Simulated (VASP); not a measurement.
# Cu2O (Pn-3m) in VASP: further runs

The runs below take Cu2O through single point, relaxation of cell and atoms, with r2SCAN+D4, LDA+U, r2SCAN.

All numbers are computed with VASP 6.6.1; they aren't measurements. Logs are shortened: lines on timing, memory, paths and dates and some standing lists are left out, and cuts for length are marked.

### 1 The cell of the first run

Symmetry: Pn-3m, No. 224, cubic system. Conventional cell: a = 4.344 Å, b = 4.344 Å, c = 4.344 Å, α = 90.00°, β = 90.00°, γ = 90.00°. Within 2.5 Å of Cu (site symmetry -3m) lie 2 O at 1.88 Å. Within 2.5 Å of O (site symmetry -43m) lie 4 Cu at 1.88 Å.

### 2 Single point, r2SCAN+D4

File POSCAR:

```
Cu2O
1.0
    4.3435506235      0.0000000000      0.0000000000
    0.0000000000      4.3435506235      0.0000000000
    0.0000000000      0.0000000000      4.3435506235
Cu O
4 2
Direct
    0.7500000000      0.2500000000      0.7500000000
    0.7500000000      0.7500000000      0.2500000000
    0.2500000000      0.7500000000      0.7500000000
    0.2500000000      0.2500000000      0.2500000000
    0.5000000000      0.5000000000      0.5000000000
    0.0000000000      0.0000000000      0.0000000000
```

File INCAR.step1:

```
PREC = Accurate
ENCUT = 660
ISMEAR = -1
SIGMA = 0.05
LREAL = F
LASPH = T
NELM = 120
NBANDS = 37
GGA = PE
ALGO = Normal
EDIFF = 1E-5
LWAVE = T
LCHARG = F
GGA_COMPAT = F
```

File INCAR.step2:

```
PREC = Accurate
ENCUT = 660
EDIFF = 1E-6
ISMEAR = -1
SIGMA = 0.05
LREAL = F
LASPH = T
NELM = 120
ALGO = Normal
ISIF = 2
LWAVE = F
LCHARG = F
METAGGA = R2SCAN
LMIXTAU = T
IVDW = 13
VDW_S6 = 1.0
VDW_S8 = 0.6018749
VDW_A1 = 0.51559235
VDW_A2 = 5.77342911
NBANDS = 37
ISTART = 1
GGA_COMPAT = F
```

File KPOINTS:

```
regular mesh
0
Gamma
  6 6 6
```

Potentials or basis: VASP PAW PBE potentials, release 64 (Cu, O).

Started as:

```bash
cat potpaw_PBE.64/Cu/POTCAR potpaw_PBE.64/O/POTCAR > POTCAR
cp INCAR.step1 INCAR
mpirun -np 1 vasp_std > vasp.out
cp INCAR.step2 INCAR
mpirun -np 1 vasp_std > vasp.out
```

OUTCAR:

```text
PREC = Accurate
   ENCUT = 660
   EDIFF = 1E-6
   ISMEAR = -1
   LREAL = F
   LASPH = T
   NELM = 120
   ISIF = 2
   METAGGA = R2SCAN
   IVDW = 13
   ISTART = 1

 ion  position               nearest neighbor table
   1  0.750  0.250  0.750-   5 1.88   6 1.88
   2  0.750  0.750  0.250-   5 1.88   6 1.88
   3  0.250  0.750  0.750-   5 1.88   6 1.88
   4  0.250  0.250  0.250-   5 1.88   6 1.88
   5  0.500  0.500  0.500-   1 1.88   2 1.88   3 1.88   4 1.88
   6  0.000  0.000  0.000-   1 1.88   2 1.88   3 1.88   4 1.88

  LATTYP: Found a simple cubic cell.
 ALAT       =     4.3435506235

  Lattice vectors:

 A1 = (   4.3435506235,   0.0000000000,   0.0000000000)
 A2 = (   0.0000000000,   4.3435506235,   0.0000000000)
 A3 = (   0.0000000000,   0.0000000000,   4.3435506235)

Analysis of symmetry for initial positions (statically):
=====================================================================
 Subroutine PRICEL returns:
 Original cell was already a primitive cell.

 Routine SETGRP: Setting up the symmetry group for a
 simple cubic supercell.

 Subroutine GETGRP returns: Found 48 space group operations
 (whereof 24 operations were pure point group operations)
 out of a pool of 48 trial point group operations.

The static configuration has the point symmetry T_d .
 The point group associated with its full space group is O_h .

Analysis of symmetry for dynamics (positions and initial velocities):
=====================================================================
 Subroutine PRICEL returns:
 Original cell was already a primitive cell.

 Routine SETGRP: Setting up the symmetry group for a
 simple cubic supercell.

 Subroutine GETGRP returns: Found 48 space group operations
 (whereof 24 operations were pure point group operations)
 out of a pool of 48 trial point group operations.

The dynamic configuration has the point symmetry T_d .
 The point group associated with its full space group is O_h .

 Subroutine INISYM returns: Found 48 space group operations
 (whereof 24 operations are pure point group operations),
 and found     1 'primitive' translations

----------------------------------------------------------------------------------------

                                     Primitive cell

  volume of cell :      81.9473

  direct lattice vectors                    reciprocal lattice vectors
     4.343550623  0.000000000  0.000000000     0.230226395  0.000000000  0.000000000
     0.000000000  4.343550623  0.000000000     0.000000000  0.230226395  0.000000000
     0.000000000  0.000000000  4.343550623     0.000000000  0.000000000  0.230226395

  length of vectors
     4.343550623  4.343550623  4.343550623     0.230226395  0.230226395  0.230226395

  position of ions in fractional coordinates (direct lattice)
     0.750000000  0.250000000  0.750000000
     0.750000000  0.750000000  0.250000000
     0.250000000  0.750000000  0.750000000
     0.250000000  0.250000000  0.250000000
     0.500000000  0.500000000  0.500000000
     0.000000000  0.000000000  0.000000000

  ion indices of the primitive-cell ions
   primitive index   ion index
                 1           1
                 2           2
                 3           3
                 4           4
                 5           5
                 6           6

----------------------------------------------------------------------------------------

 KPOINTS: regular mesh

Automatic generation of k-mesh.
 Grid dimensions read from file:
 generate k-points for:    6    6    6

 Generating k-lattice:

  Cartesian coordinates                     Fractional coordinates (reciprocal lattice)
     0.038371066  0.000000000  0.000000000     0.166666667  0.000000000  0.000000000
     0.000000000  0.038371066  0.000000000     0.000000000  0.166666667  0.000000000
     0.000000000  0.000000000  0.038371066     0.000000000  0.000000000  0.166666667

  Length of vectors
     0.038371066  0.038371066  0.038371066

  Shift w.r.t. Gamma in fractional coordinates (k-lattice)
     0.000000000  0.000000000  0.000000000

 Subroutine IBZKPT returns following result:
 ===========================================

 Found     20 irreducible k-points:

 Following reciprocal coordinates:
            Coordinates               Weight
  0.000000  0.000000  0.000000      1.000000
  0.166667  0.000000  0.000000      6.000000
  0.333333  0.000000  0.000000      6.000000
  0.500000  0.000000  0.000000      3.000000
  0.166667  0.166667  0.000000     12.000000
  0.333333  0.166667  0.000000     24.000000
[... 12 lines left out ...]
  0.500000  0.500000  0.333333      6.000000
  0.500000  0.500000  0.500000      1.000000
   k-points           NKPTS =     20   k-points in BZ     NKDIM =     20   number of bands    NBANDS=     37
   number of dos      NEDOS =    301   number of ions     NIONS =      6
   total plane-waves  NPLWV =  46656
   dimension x,y,z NGX =    36 NGY =   36 NGZ =   36
   dimension x,y,z NGXF=    72 NGYF=   72 NGZF=   72
   ions per type =               4   2
   NGX,Y,Z   is equivalent  to a cutoff of  13.78, 13.78, 13.78 a.u.
   NGXF,Y,Z  is equivalent  to a cutoff of  27.56, 27.56, 27.56 a.u.
 SYSTEM =  unknown system
   PREC   = accura    normal or accurate (medium, high low for compatibility)
   ISTART =      1    job   : 0-new  1-cont  2-samecut
   ICHARG =      0    charge: 1-file 2-atom 10-const
   ISPIN  =      1    spin polarized calculation?
   LNONCOLLINEAR =      F non collinear calculations
   LSORBIT =      F    spin-orbit coupling
   LASPH  =      T    aspherical Exc in radial PAW
   ENCUT  =  660.0 eV  48.51 Ry    6.96 a.u.   9.10  9.10  9.10*2*pi/ulx,y,z
   NELM   =    120;   NELMIN=  2; NELMDL=  0     # of ELM steps
   EDIFF  = 0.1E-05   stopping-criterion for ELM
   LREAL  =      F    real-space projection
   EDIFFG = 0.1E-04   stopping-criterion for IOM
   NSW    =      0    number of steps for IOM
   IBRION =     -1    ionic relax: 0-MD 1-quasi-New 2-CG
   NFREE  =      0    steps in history (QN), initial steepest desc. (CG)
   ISIF   =      2    stress and relaxation
   ISYM   =      2    0-nonsym 1-usesym 2-fastsym
   POTIM  = 0.5000    time-step for ionic-motion
   TEBEG  =    0.0;   TEEND  =   0.0 temperature during run
   PSTRESS=    0.0 pullay stress
   NELECT =      56.0000    total number of electrons
   NUPDOWN=      -1.0000    fix difference up-down
   EMIN   =  10.00;   EMAX   =-10.00  energy-range for DOS
   EFERMI =   0.00;   METHOD = LEGACY
   ISMEAR =    -1;   SIGMA  =   0.05  broadening in eV -4-tet -1-fermi 0-gaus
   EFERMI_NEDOS =   21; number of points for ismear=-14 and -15
   IALGO  =     38    algorithm
   IMIX   =      4    mixing-type and parameters
     AMIX     =   0.40;   BMIX     =  1.00
     AMIX_MAG =   1.60;   BMIX_MAG =  1.00
  volume/ion in A,a.u.               =      13.66        92.17
  Fermi-wavevector in a.u.,A,eV,Ry     =   1.441980  2.724947 28.290686  2.079307
  Thomas-Fermi vector in A             =   2.560552
   LORBIT       =      0    0 simple, 1 ext, 2 COOP (PROOUT), +10 PAW based schemes
   METAGGA = R2SCAN    functional components
   LHFCALC =     F    Hartree Fock is set to
   AEXX    =    0.0000 exact exchange contribution
   IVDW    =    13    specifies the selected vdW correction
   LEPSILON=     F    determine dielectric tensor
   LRPA    =     F    only Hartree local field effects (RPA)
 non-spin polarized calculation
  energy-cutoff  :      660.00
  volume of cell :       81.95
 maximum number of plane-waves:      3184
   NGX = 19   NGY = 19   NGZ = 19

 number of electron      55.9999960 magnetization

 Free energy of the ion-electron system (eV)
  ---------------------------------------------------
  ext. energy  EPLUGINS =         0.00000000
  ---------------------------------------------------
  free energy    TOTEN  =       -58.12041177 eV

  energy without entropy =      -58.12037544  energy(sigma->0) =      -58.12039360

 E-fermi :   4.3275     XC(G=0): -11.2904

 val. band max:        3.9562768334   @ k =   0.0000   0.0000   0.0000
 cond. band min:       4.5960556190   @ k =   0.0000   0.0000   0.0000
 fundamental gap:      0.6397787856
 Fermi energy:         4.3275448332

 k-point     1 :       0.0000    0.0000    0.0000
  band No.  band energies     occupation
      1     -16.8629      2.00000
      2     -16.2604      2.00000
      3      -2.9914      2.00000
      4      -2.9914      2.00000
      5      -2.9914      2.00000
      6      -0.7282      2.00000
[... 29 lines left out ...]
     36      13.5119      0.00000
     37      13.5119      0.00000

 k-point     2 :       0.1667    0.0000    0.0000
  band No.  band energies     occupation
      1     -16.8216      2.00000
      2     -16.2995      2.00000
      3      -2.9284      2.00000
      4      -2.8948      2.00000
      5      -2.8948      2.00000
      6      -1.2332      2.00000
[... 29 lines left out ...]
     36      12.9477      0.00000
     37      12.9477      0.00000

 k-point     3 :       0.3333    0.0000    0.0000
  band No.  band energies     occupation
      1     -16.7093      2.00000
      2     -16.4076      2.00000
      3      -2.7284      2.00000
      4      -2.6349      2.00000
      5      -2.6349      2.00000
      6      -1.8530      2.00000
[... 29 lines left out ...]
     36      12.2131      0.00000
     37      12.2131      0.00000

 k-point     4 :       0.5000    0.0000    0.0000
  band No.  band energies     occupation
      1     -16.5574      2.00000
      2     -16.5574      2.00000
      3      -2.4129      2.00000
      4      -2.4129      2.00000
      5      -2.3705      2.00000
      6      -2.3705      2.00000
[... 29 lines left out ...]
     36      11.9405      0.00000
     37      13.4884      0.00000
[... 523 lines left out ...]
      1     -16.6805      2.00000
      2     -16.3826      2.00000
      3      -2.9754      2.00000
      4      -2.8413      2.00000
      5      -2.7843      2.00000
      6      -1.5803      2.00000
[... 29 lines left out ...]
     36      13.0063      0.00000
     37      16.0272      0.00000

 k-point    19 :       0.5000    0.5000    0.3333
  band No.  band energies     occupation
      1     -16.6993      2.00000
      2     -16.3548      2.00000
      3      -2.9544      2.00000
      4      -2.9544      2.00000
      5      -2.7616      2.00000
      6      -1.5685      2.00000
[... 29 lines left out ...]
     36      12.3635      0.00000
     37      17.2144      0.00000

 k-point    20 :       0.5000    0.5000    0.5000
  band No.  band energies     occupation
      1     -16.7217      2.00000
      2     -16.3232      2.00000
      3      -2.9027      2.00000
      4      -2.9027      2.00000
      5      -2.9027      2.00000
      6      -1.5182      2.00000
[... 29 lines left out ...]
     36      11.6474      0.00000
     37      18.1275      0.00000

------------------------ aborting loop because EDIFF is reached ----------------------------------------

  DFT-D4 for vdW energy calculation

  Edisp (eV):   -0.70245

  FORCE on cell =-STRESS in cart. coord.  units (eV):
  Direction    XX          YY          ZZ          XY          YZ          ZX
  --------------------------------------------------------------------------------------
  -------------------------------------------------------------------------------------
  Total      -4.13302    -4.13302    -4.13302    -0.00000     0.00000    -0.00000
  in kB     -80.80587   -80.80587   -80.80587    -0.00000     0.00000    -0.00000
  external pressure =      -80.81 kB  Pullay stress =        0.00 kB

 VOLUME and BASIS-vectors are now :
 -----------------------------------------------------------------------------
  energy-cutoff  :      660.00
  volume of cell :       81.95
      direct lattice vectors                 reciprocal lattice vectors
     4.343550623  0.000000000  0.000000000     0.230226395  0.000000000  0.000000000
     0.000000000  4.343550623  0.000000000     0.000000000  0.230226395  0.000000000
     0.000000000  0.000000000  4.343550623     0.000000000  0.000000000  0.230226395

 POSITION                                       TOTAL-FORCE (eV/Angst)
 -----------------------------------------------------------------------------------
      3.25766      1.08589      3.25766        -0.000000     -0.000000      0.000000
      3.25766      3.25766      1.08589        -0.000000     -0.000000     -0.000000
      1.08589      3.25766      3.25766         0.000000      0.000000      0.000000
      1.08589      1.08589      1.08589        -0.000000      0.000000     -0.000000
      2.17178      2.17178      2.17178         0.000000     -0.000000     -0.000000
      0.00000      0.00000      0.00000         0.000000     -0.000000     -0.000000
 -----------------------------------------------------------------------------------
    total drift:                                0.000000      0.000000      0.000000

  FREE ENERGIE OF THE ION-ELECTRON SYSTEM (eV)
  ---------------------------------------------------
  free  energy   TOTEN  =       -58.8228600902 eV

  energy  without entropy=      -58.8228237641  energy(sigma->0) =      -58.82284193
```

Run time: 5.4 min. Hardware: 1 thread of Intel Xeon 8259CL, shared host; peak memory 0.25 GiB.

Results:

```
Free energy                : -58.8229 eV
Pressure                   : -8.1 GPa
Band gap on the k mesh     : 0.64 eV
Dispersion energy per atom : -0.117 eV
```

Caveat: the cell stands under tension; the PAW data sets were made with another functional, which shifts forces and pressure a little.

### 3 Single point, LDA+U

This run uses another cell than the first one, of 12.50 Å³/atom.

File INCAR:

```
SYSTEM = Cu2O
ALGO = Normal ; EDIFF = 1E-6
ENCUT = 600 ; GGA = CA
GGA_COMPAT = .False. ; ISIF = 2
ISMEAR = -1 ; LASPH = .True.
LCHARG = .False. ; LDAU = .True.
LDAUJ = 0 0 ; LDAUL = 2 -1
LDAUPRINT = 1 ; LDAUTYPE = 2
LDAUU = 7 0 ; LMAXMIX = 4
LREAL = .False. ; LWAVE = .False.
NBANDS = 37 ; NELM = 200
PREC = Accurate ; SIGMA = 0.05
```

File KPOINTS:

```
k-points
0
Gamma
  6 6 6
  0 0 0
```

Changes to POSCAR since step 2:

```diff
@@ -2,5 +2,5 @@
 1.0
-    4.3435506235      0.0000000000      0.0000000000
-    0.0000000000      4.3435506235      0.0000000000
-    0.0000000000      0.0000000000      4.3435506235
+    4.2167182949      0.0000000000      0.0000000000
+    0.0000000000      4.2167182949      0.0000000000
+    0.0000000000      0.0000000000      4.2167182949
 Cu O
```

Potentials or basis: VASP PAW LDA potentials, release 64 (Cu, O).

Started as:

```bash
cat potpaw_LDA.64/Cu/POTCAR potpaw_LDA.64/O/POTCAR > POTCAR
mpirun -np 1 vasp_std > vasp.out
```

It took 75 s on 1 thread of Intel Xeon 8259CL, shared host; peak memory 0.2 GiB.

Results (log left out):

```yaml
Free_energy: -24.5358 eV
Pressure: -7.3 GPa
Band_gap_on_the_k_mesh: 0.91 eV
```

Levels at points of the mesh, in eV from the valence-band top:
```
           k point  band 26  band 27  band 28  band 29  band 30  band 31
(0.00, 0.00, 0.00)     0.00     0.00     0.00     0.91     2.28     2.28
(0.50, 0.00, 0.00)    -1.60    -0.31    -0.31     2.98     2.98     5.14
(0.50, 0.50, 0.00)    -1.62    -0.64    -0.64     2.71     2.71     4.70
(0.50, 0.50, 0.50)    -0.72    -0.72    -0.72     3.53     3.53     3.53
```

Eigenvalues of the final occupation matrices:
```
    site  spin  trace               eigenvalues
site 1 d     1   4.74  0.89 0.95 0.95 0.97 0.97
site 1 d     2   4.74  0.89 0.95 0.95 0.97 0.97
site 2 d     1   4.74  0.89 0.95 0.95 0.97 0.97
site 2 d     2   4.74  0.89 0.95 0.95 0.97 0.97
site 3 d     1   4.74  0.89 0.95 0.95 0.97 0.97
site 3 d     2   4.74  0.89 0.95 0.95 0.97 0.97
site 4 d     1   4.74  0.89 0.95 0.95 0.97 0.97
site 4 d     2   4.74  0.89 0.95 0.95 0.97 0.97
```

Caveat: the cell stands under tension.

### 4 Relaxation of cell and atoms, r2SCAN

This run uses another cell than the first one, of 12.88 Å³/atom.

Changes to POSCAR since step 3:

```diff
@@ -2,5 +2,5 @@
 1.0
-    4.2167182949      0.0000000000      0.0000000000
-    0.0000000000      4.2167182949      0.0000000000
-    0.0000000000      0.0000000000      4.2167182949
+    4.2600000000      0.0000000000      0.0000000000
+    0.0000000000      4.2600000000      0.0000000000
+    0.0000000000      0.0000000000      4.2600000000
 Cu O
```

File INCAR.step1:

```
METAGGA = R2SCAN
ISMEAR = 0
SIGMA = 0.03
LWAVE = False
LCHARG = False
NSW = 80
PREC = Accurate
LASPH = True
LREAL = False
ALGO = Normal
EDIFF = 1E-7
NELM = 120
GGA_COMPAT = False
IBRION = 2
ISIF = 3
EDIFFG = -0.002
NELMIN = 4
ENCUT = 840
EFERMI = MIDGAP
LMIXTAU = True
KPAR = 8
POTIM = 0.5
```

File INCAR.step4:

```
METAGGA = R2SCAN
ISMEAR = 0
SIGMA = 0.03
LWAVE = False
LCHARG = False
PREC = Accurate
LASPH = True
LREAL = False
ALGO = Normal
EDIFF = 1E-7
NELM = 120
GGA_COMPAT = False
ISIF = 2
ENCUT = 840
EFERMI = MIDGAP
LMIXTAU = True
KPAR = 8
```

File KPOINTS:

```
Automatic mesh
0
Gamma
  7 7 7
  0 0 0
```

Potentials or basis: VASP PAW PBE potentials, release 64 (Cu, O).

Started as:

```bash
cat potpaw_PBE.64/Cu/POTCAR potpaw_PBE.64/O/POTCAR > POTCAR
cp INCAR.step1 INCAR
cp POSCAR.step1 POSCAR
mpirun -np 8 vasp_std > vasp.out
cp CONTCAR POSCAR
mpirun -np 8 vasp_std > vasp.out
cp CONTCAR POSCAR
mpirun -np 8 vasp_std > vasp.out
cp CONTCAR POSCAR
cp INCAR.step4 INCAR
mpirun -np 8 vasp_std > vasp.out
```

It took 3.1 min on 8 MPI ranks of Intel Xeon 6975P-C (Granite Rapids), shared host; peak memory 0.36 GiB.

Results (log left out):

```
Free energy                           : -58.2357 eV
Relaxed volume                        : 12.87 Å³/atom
Relaxed cell                          : a = 4.258 Å, b = 4.258 Å, c = 4.258 Å, α = 90.00°, β = 90.00°, γ = 90.00°
Space group after relaxing (to 0.1 Å) : Pn-3m (No. 224)
Ionic steps                           : 5
Pressure after relaxing               : 0.0 GPa
Band gap on the k mesh                : 0.77 eV
```

Final structure:
```
Cu O
1.0
     4.25848    0.00000    0.00000
     0.00000    4.25848    0.00000
     0.00000    0.00000    4.25848
Cu O
4 2
Direct
  0.75000 0.25000 0.75000
  0.75000 0.75000 0.25000
  0.25000 0.75000 0.75000
  0.25000 0.25000 0.25000
  0.50000 0.50000 0.50000
  0.00000 0.00000 0.00000
```

Levels at points of the mesh, in eV from the valence-band top:
| k point | band 24 | band 25 | band 26 | band 27 | band 28 | band 29 | band 30 | band 31 | band 32 | band 33 |
| --- | --- | --- | --- | --- | --- | --- | --- | --- | --- | --- |
| (0.00, 0.00, 0.00) | -1.65 | -1.65 | 0.00 | 0.00 | 0.00 | 0.77 | 1.51 | 1.51 | 8.47 | 8.47 |

Caveat: the PAW data sets were made with another functional, which shifts forces and pressure a little; an odd mesh through Γ misses points on the zone boundary, where band edges can lie.

### 5 Overview

```tsv
task	level	potentials or basis	U	cell	k mesh	cutoff (eV)	smearing	dipole correction	tolerance level	purpose	passes	gap on the mesh (eV)	pressure (GPa)
single point	r2SCAN+D4	VASP PAW PBE potentials, release 64 (Cu, O)	-	a = 4.344 Å, 6 atoms	6 × 6 × 6	660	fermi-dirac 0.05 eV	no	-	-	-	0.64	-8.1
single point	LDA+U	VASP PAW LDA potentials, release 64 (Cu, O)	Cu d U = 7.0 eV	a = 4.217 Å, 6 atoms	6 × 6 × 6	600	fermi-dirac 0.05 eV	no	-	-	-	0.91	-7.3
relaxation of cell and atoms	r2SCAN	VASP PAW PBE potentials, release 64 (Cu, O)	-	relaxed from a = 4.260 Å, 6 atoms	7 × 7 × 7	840	gaussian 0.03 eV	-	tight	cell	3	0.77	0.0
```

Alike in all rows: no spin polarisation.

Caveats: the cell stands under tension (at least some runs); the PAW data sets were made with another functional, which shifts forces and pressure a little (at least some runs); an odd mesh through Γ misses points on the zone boundary, where band edges can lie (at least some runs).

Total energies depend on the potentials used, so only differences within one code and one set of settings carry meaning.
